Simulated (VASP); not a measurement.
# Sc (Fm-3m) in VASP: single point with PBEsol

Aim: the single point of Sc with PBEsol.

Everything below comes from runs of VASP 6.6.1. Logs are shortened: lines on timing, memory, paths and dates and some standing lists are left out, and cuts for length are marked.

## 1. The cell of the first run

It takes space group Fm-3m (No. 225, cubic). Conventional cell: a = 4.552 Å, b = 4.552 Å, c = 4.552 Å, α = 90.00°, β = 90.00°, γ = 90.00°. Within 4.2 Å of Sc (site symmetry m-3m) lie 12 Sc at 3.22 Å.

This isn't the form of Sc at room conditions, which is hcp.

## 2. Single point, PBEsol

INCAR reads:

```
PREC = Accurate
ENCUT = 500
EDIFF = 1E-6
ISMEAR = -1
SIGMA = 0.05
LREAL = F
LASPH = T
NELM = 120
ALGO = Normal
ISIF = 2
LWAVE = F
LCHARG = F
GGA = PS
NBANDS = 12
GGA_COMPAT = F
```

KPOINTS reads:

```
regular mesh
0
Gamma
  15 15 15
```

POSCAR reads:

```
Sc
1.0
    0.0000000000      2.2760934531      2.2760934531
    2.2760934531      0.0000000000      2.2760934531
    2.2760934531      2.2760934531      0.0000000000
Sc
1
Direct
    0.0000000000      0.0000000000      0.0000000000
```

Potentials or basis: VASP PAW PBE potentials, release 64 (Sc_sv).

Launch:

```sh
cat potpaw_PBE.64/Sc_sv/POTCAR > POTCAR
mpirun -np 1 vasp_std > vasp.out
```

OUTCAR:

```text
PREC = Accurate
   ENCUT = 500
   EDIFF = 1E-6
   ISMEAR = -1
   LREAL = F
   LASPH = T
   NELM = 120
   ISIF = 2
   GGA = PS

 ion  position               nearest neighbor table
   1  0.000  0.000  0.000-

  LATTYP: Found a face centered cubic cell.
 ALAT       =     4.5521869062

  Lattice vectors:

 A1 = (   0.0000000000,   2.2760934531,   2.2760934531)
 A2 = (   2.2760934531,   0.0000000000,   2.2760934531)
 A3 = (   2.2760934531,   2.2760934531,   0.0000000000)

Analysis of symmetry for initial positions (statically):
=====================================================================
 Subroutine PRICEL returns:
 Original cell was already a primitive cell.

 Routine SETGRP: Setting up the symmetry group for a
 face centered cubic supercell.

 Subroutine GETGRP returns: Found 48 space group operations
 (whereof 48 operations were pure point group operations)
 out of a pool of 48 trial point group operations.

The static configuration has the point symmetry O_h .

Analysis of symmetry for dynamics (positions and initial velocities):
=====================================================================
 Subroutine PRICEL returns:
 Original cell was already a primitive cell.

 Routine SETGRP: Setting up the symmetry group for a
 face centered cubic supercell.

 Subroutine GETGRP returns: Found 48 space group operations
 (whereof 48 operations were pure point group operations)
 out of a pool of 48 trial point group operations.

The dynamic configuration has the point symmetry O_h .

 Subroutine INISYM returns: Found 48 space group operations
 (whereof 48 operations are pure point group operations),
 and found     1 'primitive' translations

----------------------------------------------------------------------------------------

                                     Primitive cell

  volume of cell :      23.5831

  direct lattice vectors                    reciprocal lattice vectors
     0.000000000  2.276093453  2.276093453    -0.219674636  0.219674636  0.219674636
     2.276093453  0.000000000  2.276093453     0.219674636 -0.219674636  0.219674636
     2.276093453  2.276093453  0.000000000     0.219674636  0.219674636 -0.219674636

  length of vectors
     3.218882231  3.218882231  3.218882231     0.380487630  0.380487630  0.380487630

  position of ions in fractional coordinates (direct lattice)
     0.000000000  0.000000000  0.000000000

  ion indices of the primitive-cell ions
   primitive index   ion index
                 1           1

[... 79 lines left out ...]
   POTIM  = 0.5000    time-step for ionic-motion
   TEBEG  =    0.0;   TEEND  =   0.0 temperature during run
   PSTRESS=    0.0 pullay stress
   NELECT =      11.0000    total number of electrons
   NUPDOWN=      -1.0000    fix difference up-down
   EMIN   =  10.00;   EMAX   =-10.00  energy-range for DOS
   EFERMI =   0.00;   METHOD = LEGACY
   ISMEAR =    -1;   SIGMA  =   0.05  broadening in eV -4-tet -1-fermi 0-gaus
   EFERMI_NEDOS =   21; number of points for ismear=-14 and -15
   IALGO  =     38    algorithm
   IMIX   =      4    mixing-type and parameters
     AMIX     =   0.40;   BMIX     =  1.00
     AMIX_MAG =   1.60;   BMIX_MAG =  1.00
  volume/ion in A,a.u.               =      23.58       159.15
  Fermi-wavevector in a.u.,A,eV,Ry     =   1.269616  2.399226 21.931560  1.611924
  Thomas-Fermi vector in A             =   2.402647
   LORBIT       =      0    0 simple, 1 ext, 2 COOP (PROOUT), +10 PAW based schemes
   GGA     = PS    functional components
   LHFCALC =     F    Hartree Fock is set to
   AEXX    =    0.0000 exact exchange contribution
   IVDW    =     0    specifies the selected vdW correction
   LEPSILON=     F    determine dielectric tensor
   LRPA    =     F    only Hartree local field effects (RPA)
 non-spin polarized calculation
  energy-cutoff  :      500.00
  volume of cell :       23.58
 maximum number of plane-waves:       612
   NGX = 11   NGY = 11   NGZ = 11

 number of electron      10.9999997 magnetization

 Free energy of the ion-electron system (eV)
  ---------------------------------------------------
  ext. energy  EPLUGINS =         0.00000000
  ---------------------------------------------------
  free energy    TOTEN  =        -6.56635607 eV

  energy without entropy =       -6.55072381  energy(sigma->0) =       -6.55853994

 E-fermi :   3.8979     XC(G=0): -10.1689

 val. band max:        3.8874971513   @ k =   0.3333   0.2667   0.0000
 cond. band min:       3.9132379204   @ k =  -0.4667   0.1333   0.0000
 fundamental gap:      0.0257407691
 Fermi energy:         3.8979166778

 k-point     1 :       0.0000    0.0000    0.0000
  band No.  band energies     occupation
      1     -45.2063      2.00000
      2     -23.6818      2.00000
      3     -23.6818      2.00000
      4     -23.6818      2.00000
      5      -1.3849      2.00000
      6       5.5346      0.00000
      7       5.5346      0.00000
      8       5.5346      0.00000
      9       7.0015      0.00000
     10       7.0015      0.00000
     11      16.6630      0.00000
     12      20.2033      0.00000
[... 331 lines left out ...]
 k-point    24 :       0.2000    0.1333    0.0000
  band No.  band energies     occupation
      1     -45.1804      2.00000
      2     -23.8148      2.00000
      3     -23.7232      2.00000
      4     -23.7195      2.00000
      5      -0.3765      2.00000
      6       4.7996      0.00000
      7       5.8942      0.00000
      8       5.9541      0.00000
      9       6.3752      0.00000
     10       7.2218      0.00000
     11      17.0387      0.00000
     12      17.6641      0.00000

 [... further k-points ...]

------------------------ aborting loop because EDIFF is reached ----------------------------------------

  FORCE on cell =-STRESS in cart. coord.  units (eV):
  Direction    XX          YY          ZZ          XY          YZ          ZX
  --------------------------------------------------------------------------------------
  -------------------------------------------------------------------------------------
  Total        0.0036580      0.0036580      0.0036580     -0.0000000      0.0000000      0.0000000
  in kB        0.2485134      0.2485134      0.2485134     -0.0000000      0.0000000      0.0000000
  external PRESSURE =       0.2485134 kB  Pullay stress =       0.0000000 kB

 VOLUME and BASIS-vectors are now :
 -----------------------------------------------------------------------------
  energy-cutoff  :      500.00
  volume of cell :       23.58
      direct lattice vectors                 reciprocal lattice vectors
     0.000000000  2.276093453  2.276093453    -0.219674636  0.219674636  0.219674636
     2.276093453  0.000000000  2.276093453     0.219674636 -0.219674636  0.219674636
     2.276093453  2.276093453  0.000000000     0.219674636  0.219674636 -0.219674636

 POSITION                                       TOTAL-FORCE (eV/Angst)
 -----------------------------------------------------------------------------------
      0.00000      0.00000      0.00000         0.000000      0.000000      0.000000
 -----------------------------------------------------------------------------------
    total drift:                                0.000000      0.000000      0.000000

  FREE ENERGIE OF THE ION-ELECTRON SYSTEM (eV)
  ---------------------------------------------------
  free  energy   TOTEN  =        -6.5663560720 eV

  energy  without entropy=       -6.5507238050  energy(sigma->0) =       -6.55853994
```

stdout:

```text
POSCAR found type information on POSCAR Sc
 POSCAR found :  1 types and       1 ions
 scaLAPACK will be used
 -----------------------------------------------------------------------------
|                                                                             |
|                                                                             |
|     You enforced a specific xc type in the INCAR file but a different       |
|     I HOPE YOU KNOW WHAT YOU ARE DOING!                                     |
|                                                                             |
 -----------------------------------------------------------------------------

 LDA part: xc-table for (Slater+PW92), standard interpolation
 POSCAR, INCAR and KPOINTS ok, starting setup
 FFT: planning ... GRIDC
 FFT: planning ... GRID_SOFT
 FFT: planning ... GRID
 WAVECAR not read
 entering main loop
```

Run time: 27 s. Hardware: 1 thread of Intel Xeon 8481C, shared host; peak memory 0.15 GiB.

Results:

```
Free energy            : -6.5664 eV
Pressure               : 0.0 GPa
Band gap on the k mesh : zero (an odd number of electrons rules out a gap without spin polarisation)
```

Levels at points of the mesh, in eV from the Fermi level:
```csv
k point,band 2,band 3,band 4,band 5,band 6,band 7,band 8,band 9
"(0.00, 0.00, 0.00)",-27.58,-27.58,-27.58,-5.28,1.64,1.64,1.64,3.10
```

Caveat: the PAW data sets were made with another functional, which shifts forces and pressure a little.

The gap in the log of VASP goes by the Fermi energy; the results here count the filled bands.